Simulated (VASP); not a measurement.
# Na (P6_3/mmc) in VASP: notebook

Na is run at these levels: PBEsol; tasks: relaxation of shape and atoms at fixed volume, single point.

Program: VASP 6.6.1. These are calculated values, not measurements. Logs are shortened: lines on timing, memory, paths and dates and some standing lists are left out, and cuts for length are marked.

## Step 1: The cell of the first run

The structure is hexagonal, space group P6_3/mmc (No. 194). Conventional cell: a = 2.856 Å, b = 2.856 Å, c = 4.639 Å, α = 90.00°, β = 90.00°, γ = 120.00°. Na (site symmetry -6m2) has 12 Na at 2.85 to 2.86 Å within 3.7 Å.

This isn't the form of Na at room conditions, which is bcc.

## Step 2: Relaxation of shape and atoms at fixed volume, PBEsol

The input, INCAR:

```
SYSTEM = Na
  PREC = Accurate
  ENCUT = 500
  EDIFF = 1E-7
  ISMEAR = -1
  SIGMA = 0.08
  LREAL = .False.
  LASPH = .True.
  NELM = 120
  ALGO = Normal
  ISIF = 4
  LWAVE = .False.
  LCHARG = .False.
  GGA = PS
  IBRION = 2
  NSW = 50
  EDIFFG = -0.005
  GGA_COMPAT = .False.
  NELMIN = 4
```

The input, KPOINTS:

```
regular mesh
0
Gamma
  12 12 7
  0 0 0
```

The input, POSCAR:

```
Na
1.0
    2.8564584109      0.0000000000      0.0000000000
   -1.4282292055      2.4737655487      0.0000000000
    0.0000000000      0.0000000000      4.6391542779
Na
2
Direct
    0.3333333333      0.6666666667      0.2500000000
    0.6666666667      0.3333333333      0.7500000000
```

Potentials or basis: VASP PAW PBE potentials, release 64 (Na_pv).

On the command line:

```
> cat potpaw_PBE.64/Na_pv/POTCAR > POTCAR
> mpirun -np 1 vasp_std > vasp.out
```

OUTCAR:

```text
SYSTEM = Na
   PREC = Accurate
   ENCUT = 500
   EDIFF = 1E-7
   ISMEAR = -1
   LREAL = .False.
   LASPH = .True.
   NELM = 120
   ISIF = 4
   GGA = PS
   IBRION = 2
   NSW = 50
   EDIFFG = -0.005
   NELMIN = 4

 ion  position               nearest neighbor table
   1  0.333  0.667  0.250-
   2  0.667  0.333  0.750-

  LATTYP: Found a hexagonal cell.
 ALAT       =     2.8564584109
 C/A-ratio  =     1.6240930588

  Lattice vectors:

 A1 = (   2.8564584109,   0.0000000000,   0.0000000000)
 A2 = (  -1.4282292055,   2.4737655487,   0.0000000000)
 A3 = (   0.0000000000,   0.0000000000,   4.6391542779)

Analysis of symmetry for initial positions (statically):
=====================================================================
 Subroutine PRICEL returns:
 Original cell was already a primitive cell.

 Routine SETGRP: Setting up the symmetry group for a
 hexagonal supercell.

 Subroutine GETGRP returns: Found 24 space group operations
 (whereof 12 operations were pure point group operations)
 out of a pool of 24 trial point group operations.

The static configuration has the point symmetry D_3d.
 The point group associated with its full space group is D_6h.

Analysis of symmetry for dynamics (positions and initial velocities):
=====================================================================
 Subroutine PRICEL returns:
 Original cell was already a primitive cell.

 Routine SETGRP: Setting up the symmetry group for a
 hexagonal supercell.

 Subroutine GETGRP returns: Found 24 space group operations
 (whereof 12 operations were pure point group operations)
 out of a pool of 24 trial point group operations.

The dynamic configuration has the point symmetry D_3d.
 The point group associated with its full space group is D_6h.

 Subroutine INISYM returns: Found 24 space group operations
 (whereof 12 operations are pure point group operations),
 and found     1 'primitive' translations

----------------------------------------------------------------------------------------

                                     Primitive cell

  volume of cell :      32.7812

  direct lattice vectors                    reciprocal lattice vectors
     2.856458411  0.000000000  0.000000000     0.350083865  0.202121014  0.000000000
    -1.428229206  2.473765549  0.000000000     0.000000000  0.404242027  0.000000000
     0.000000000  0.000000000  4.639154278     0.000000000  0.000000000  0.215556530

  length of vectors
     2.856458411  2.856458411  4.639154278     0.404242027  0.404242027  0.215556530

  position of ions in fractional coordinates (direct lattice)
     0.333333333  0.666666667  0.250000000
     0.666666667  0.333333333  0.750000000

  ion indices of the primitive-cell ions
   primitive index   ion index
                 1           1
                 2           2

----------------------------------------------------------------------------------------

 KPOINTS: regular mesh

Automatic generation of k-mesh.
 Grid dimensions read from file:
 generate k-points for:   12   12    7

 Generating k-lattice:

  Cartesian coordinates                     Fractional coordinates (reciprocal lattice)
     0.029173655  0.016843418  0.000000000     0.083333333  0.000000000  0.000000000
     0.000000000  0.033686836  0.000000000     0.000000000  0.083333333  0.000000000
     0.000000000  0.000000000  0.030793790     0.000000000  0.000000000  0.142857143

  Length of vectors
     0.033686836  0.033686836  0.030793790

  Shift w.r.t. Gamma in fractional coordinates (k-lattice)
     0.000000000  0.000000000  0.000000000

 Subroutine IBZKPT returns following result:
 ===========================================

 Found     76 irreducible k-points:

 Following reciprocal coordinates:
            Coordinates               Weight
  0.000000  0.000000  0.000000      1.000000
  0.083333  0.000000  0.000000      6.000000
  0.166667  0.000000  0.000000      6.000000
  0.250000  0.000000  0.000000      6.000000
  0.333333  0.000000  0.000000      6.000000
  0.416667  0.000000  0.000000      6.000000
[... 16 lines left out ...]
  0.250000  0.000000  0.142857     12.000000
  0.333333  0.000000  0.142857     12.000000
 [... further k-points ...]
   k-points           NKPTS =     76   k-points in BZ     NKDIM =     76   number of bands    NBANDS=     11
   number of dos      NEDOS =    301   number of ions     NIONS =      2
   total plane-waves  NPLWV =  20736
   dimension x,y,z NGX =    24 NGY =   24 NGZ =   36
   dimension x,y,z NGXF=    48 NGYF=   48 NGZF=   72
   ions per type =               2
   NGX,Y,Z   is equivalent  to a cutoff of  13.97, 13.97, 12.90 a.u.
   NGXF,Y,Z  is equivalent  to a cutoff of  27.94, 27.94, 25.80 a.u.
 SYSTEM =  Na
   PREC   = accura    normal or accurate (medium, high low for compatibility)
   ISTART =      0    job   : 0-new  1-cont  2-samecut
   ICHARG =      2    charge: 1-file 2-atom 10-const
   ISPIN  =      1    spin polarized calculation?
   LNONCOLLINEAR =      F non collinear calculations
   LSORBIT =      F    spin-orbit coupling
   LASPH  =      T    aspherical Exc in radial PAW
   ENCUT  =  500.0 eV  36.75 Ry    6.06 a.u.   5.21  5.21  8.46*2*pi/ulx,y,z
   NELM   =    120;   NELMIN=  4; NELMDL= -5     # of ELM steps
   EDIFF  = 0.1E-06   stopping-criterion for ELM
   LREAL  =      F    real-space projection
   EDIFFG = -.5E-02   stopping-criterion for IOM
   NSW    =     50    number of steps for IOM
   IBRION =      2    ionic relax: 0-MD 1-quasi-New 2-CG
   NFREE  =      1    steps in history (QN), initial steepest desc. (CG)
   ISIF   =      4    stress and relaxation
   ISYM   =      2    0-nonsym 1-usesym 2-fastsym
   POTIM  = 0.5000    time-step for ionic-motion
   TEBEG  =    0.0;   TEEND  =   0.0 temperature during run
   PSTRESS=    0.0 pullay stress
   NELECT =      14.0000    total number of electrons
   NUPDOWN=      -1.0000    fix difference up-down
   EMIN   =  10.00;   EMAX   =-10.00  energy-range for DOS
   EFERMI =   0.00;   METHOD = LEGACY
   ISMEAR =    -1;   SIGMA  =   0.08  broadening in eV -4-tet -1-fermi 0-gaus
   EFERMI_NEDOS =   21; number of points for ismear=-14 and -15
   IALGO  =     38    algorithm
   IMIX   =      4    mixing-type and parameters
     AMIX     =   0.40;   BMIX     =  1.00
     AMIX_MAG =   1.60;   BMIX_MAG =  1.00
  volume/ion in A,a.u.               =      16.39       110.61
  Fermi-wavevector in a.u.,A,eV,Ry     =   1.232847  2.329743 20.679646  1.519911
  Thomas-Fermi vector in A             =   2.367601
   LORBIT       =      0    0 simple, 1 ext, 2 COOP (PROOUT), +10 PAW based schemes
   GGA     = PS    functional components
   LHFCALC =     F    Hartree Fock is set to
   AEXX    =    0.0000 exact exchange contribution
   IVDW    =     0    specifies the selected vdW correction
   LEPSILON=     F    determine dielectric tensor
   LRPA    =     F    only Hartree local field effects (RPA)
 conjugate gradient relaxation of ions
 non-spin polarized calculation
  energy-cutoff  :      500.00
  volume of cell :       32.78
 maximum number of plane-waves:       848
 NGX is ok and might be reduce to    24

 number of electron      14.0000006 magnetization

 Free energy of the ion-electron system (eV)
  ---------------------------------------------------
  ext. energy  EPLUGINS =         0.00000000
  ---------------------------------------------------
  free energy    TOTEN  =        -0.99110948 eV

  energy without entropy =       -0.97743604  energy(sigma->0) =       -0.98427276

 E-fermi :   4.1278     XC(G=0):  -9.1641

 val. band max:        4.1088918705   @ k =   0.1667   0.1667   0.2857
 cond. band min:       4.1299019827   @ k =   0.0833   0.0833   0.1429
 fundamental gap:      0.0210101122
 Fermi energy:         4.1278060294

 k-point     1 :       0.0000    0.0000    0.0000
  band No.  band energies     occupation
      1     -21.2518      2.00000
      2     -20.8264      2.00000
      3     -20.8264      2.00000
      4     -20.7711      2.00000
      5     -20.7711      2.00000
      6     -20.7700      2.00000
      7      -1.4114      2.00000
      8       4.9063      0.00012
      9       5.9875      0.00000
     10      19.2895      0.00000
     11      19.2895      0.00000

 k-point     2 :       0.0833    0.0000    0.0000
  band No.  band energies     occupation
      1     -21.2400      2.00000
      2     -20.8502      2.00000
      3     -20.8337      2.00000
      4     -20.7966      2.00000
      5     -20.7740      2.00000
      6     -20.7735      2.00000
      7      -1.2226      2.00000
      8       5.0310      0.00003
      9       6.1581      0.00000
     10      16.9133      0.00000
     11      18.7793      0.00000

 k-point     3 :       0.1667    0.0000    0.0000
  band No.  band energies     occupation
      1     -21.2064      2.00000
      2     -20.9166      2.00000
      3     -20.8637      2.00000
      4     -20.8530      2.00000
      5     -20.7841      2.00000
      6     -20.7827      2.00000
      7      -0.6660      2.00000
      8       5.4078      0.00000
      9       6.6482      0.00000
     10      14.1500      0.00000
     11      17.4577      0.00000

 k-point     4 :       0.2500    0.0000    0.0000
  band No.  band energies     occupation
      1     -21.1566      2.00000
      2     -21.0101      2.00000
      3     -20.9496      2.00000
      4     -20.8782      2.00000
      5     -20.8024      2.00000
      6     -20.7956      2.00000
      7       0.2316      2.00000
      8       6.0444      0.00000
      9       7.3710      0.00000
     10      11.6117      0.00000
     11      15.6964      0.00000

 k-point     5 :       0.3333    0.0000    0.0000
  band No.  band energies     occupation
      1     -21.1049      2.00000
      2     -21.0992      2.00000
      3     -21.0308      2.00000
      4     -20.9026      2.00000
      5     -20.8283      2.00000
      6     -20.8091      2.00000
      7       1.4333      2.00000
      8       6.9490      0.00000
      9       7.8441      0.00000
     10       9.7698      0.00000
     11      13.8622      0.00000
[... 211 lines left out ...]
 k-point    21 :       0.0833    0.0000    0.1429
  band No.  band energies     occupation
      1     -21.2188      2.00000
      2     -20.8469      2.00000
      3     -20.8307      2.00000
      4     -20.8157      2.00000
      5     -20.7813      2.00000
      6     -20.7770      2.00000
      7      -1.0661      2.00000
      8       3.8339      1.95050
      9       7.5448      0.00000
     10      16.9993      0.00000
     11      18.8540      0.00000

 k-point    22 :       0.1667    0.0000    0.1429
  band No.  band energies     occupation
      1     -21.1900      2.00000
      2     -20.9120      2.00000
      3     -20.8785      2.00000
      4     -20.8495      2.00000
      5     -20.7921      2.00000
      6     -20.7862      2.00000
      7      -0.5135      2.00000
      8       4.2765      0.26958
      9       7.9600      0.00000
     10      14.2633      0.00000
     11      17.1072      0.00000

 k-point    23 :       0.2500    0.0000    0.1429
  band No.  band energies     occupation
      1     -21.1521      2.00000
      2     -21.0006      2.00000
      3     -20.9596      2.00000
      4     -20.8742      2.00000
      5     -20.8076      2.00000
      6     -20.7997      2.00000
      7       0.3780      2.00000
      8       4.9977      0.00004
      9       8.5544      0.00000
     10      11.7678      0.00000
     11      14.9283      0.00000

 k-point    24 :       0.3333    0.0000    0.1429
  band No.  band energies     occupation
      1     -21.1428      2.00000
      2     -21.0673      2.00000
      3     -21.0243      2.00000
      4     -20.8980      2.00000
      5     -20.8292      2.00000
      6     -20.8138      2.00000
      7       1.5725      2.00000
      8       5.9698      0.00000
      9       8.5140      0.00000
     10      10.3522      0.00000
     11      12.8119      0.00000

 [... further k-points ...]
[... 5 lines left out ...]
  --------------------------------------------------------------------------------------
  -------------------------------------------------------------------------------------
  Total        5.6951027      5.6951027      5.6815571     -0.0000000      0.0000000      0.0000000
  in kB      278.3472167    278.3472167    277.6851808     -0.0000000      0.0000000      0.0000000
  external PRESSURE =     278.1265381 kB  Pullay stress =       0.0000000 kB

 VOLUME and BASIS-vectors are now :
 -----------------------------------------------------------------------------
  energy-cutoff  :      500.00
  volume of cell :       32.78
      direct lattice vectors                 reciprocal lattice vectors
     2.856458411  0.000000000  0.000000000     0.350083865  0.202121014  0.000000000
    -1.428229206  2.473765549  0.000000000     0.000000000  0.404242027  0.000000000
     0.000000000  0.000000000  4.639154278     0.000000000  0.000000000  0.215556530

 POSITION                                       TOTAL-FORCE (eV/Angst)
 -----------------------------------------------------------------------------------
     -0.00000      1.64918      1.15979        -0.000000      0.000000      0.000000
      1.42823      0.82459      3.47937         0.000000      0.000000      0.000000
 -----------------------------------------------------------------------------------
    total drift:                               -0.000000      0.000000      0.000000

  FREE ENERGIE OF THE ION-ELECTRON SYSTEM (eV)
  ---------------------------------------------------
  free  energy   TOTEN  =        -0.9911094803 eV

  energy  without entropy=       -0.9774360374  energy(sigma->0) =       -0.98427276

 reached required accuracy - stopping structural energy minimisation
```

It used 14 s of CPU time on 1 thread of Intel(R) Xeon(R) Processor (Emerald Rapids), with other jobs on the host.

What came out:

```
Free energy             : -0.9911 eV
Pressure after relaxing : 27.8 GPa
Band gap on the k mesh  : zero (bands 7 and 8 overlap by 5.70 eV)
```

Final structure:
```
Na
1.0
     2.85646    0.00000    0.00000
    -1.42823    2.47377    0.00000
     0.00000    0.00000    4.63915
Na
2
Direct
  0.33333 0.66667 0.25000
  0.66667 0.33333 0.75000
```

Caveat: the PAW data sets were made with another functional, which shifts forces and pressure a little.

## Step 3: Single point, PBEsol (36.42 Å³/atom)

This run uses another cell than the first one, of 36.42 Å³/atom.

The input, INCAR:

```
SYSTEM = Na
PREC = Accurate ; ENCUT = 500
EDIFF = 1E-6 ; ISMEAR = -1
SIGMA = 0.08 ; LREAL = .FALSE.
LASPH = .TRUE. ; NELM = 120
ALGO = Normal ; ISIF = 2
LWAVE = .FALSE. ; LCHARG = .FALSE.
GGA = PS ; NBANDS = 14
GGA_COMPAT = .FALSE.
```

The input, KPOINTS:

```
Automatic mesh
0
G
  12 12 7
  0 0 0
```

The input, POSCAR:

```
Na
1.0
    3.7275522004      0.0000000000      0.0000000000
   -1.8637761002      3.2281548995      0.0000000000
    0.0000000000      0.0000000000      6.0538916549
Na
2
Direct
    0.3333333333      0.6666666667      0.2500000000
    0.6666666667      0.3333333333      0.7500000000
```

Potentials or basis: VASP PAW PBE potentials, release 64 (Na_pv).

On the command line:

```
> cat potpaw_PBE.64/Na_pv/POTCAR > POTCAR
> mpirun -np 1 vasp_std > vasp.out
```

It took 56 s on 1 thread of Intel Xeon 8481C, shared host; peak memory 0.2 GiB.

The run converged. Its results:

```
Free energy            : -2.8098 eV
Pressure               : 0.0 GPa
Band gap on the k mesh : zero (bands 7 and 8 overlap by 3.93 eV)
```

Levels at points of the mesh, in eV from the Fermi level:
```
           k point  band 3  band 4  band 5  band 6  band 7  band 8  band 9  band 10  band 11  band 12
(0.00, 0.00, 0.00)  -24.77  -24.77  -24.77  -24.77   -3.31    0.57    1.02    10.03    10.03    10.42
(0.50, 0.00, 0.00)  -24.79  -24.78  -24.77  -24.77    0.22    0.36    3.89     3.93     4.44     4.66
```

Caveat: the PAW data sets were made with another functional, which shifts forces and pressure a little.

The gap in the log of VASP goes by the Fermi energy; the results here count the filled bands.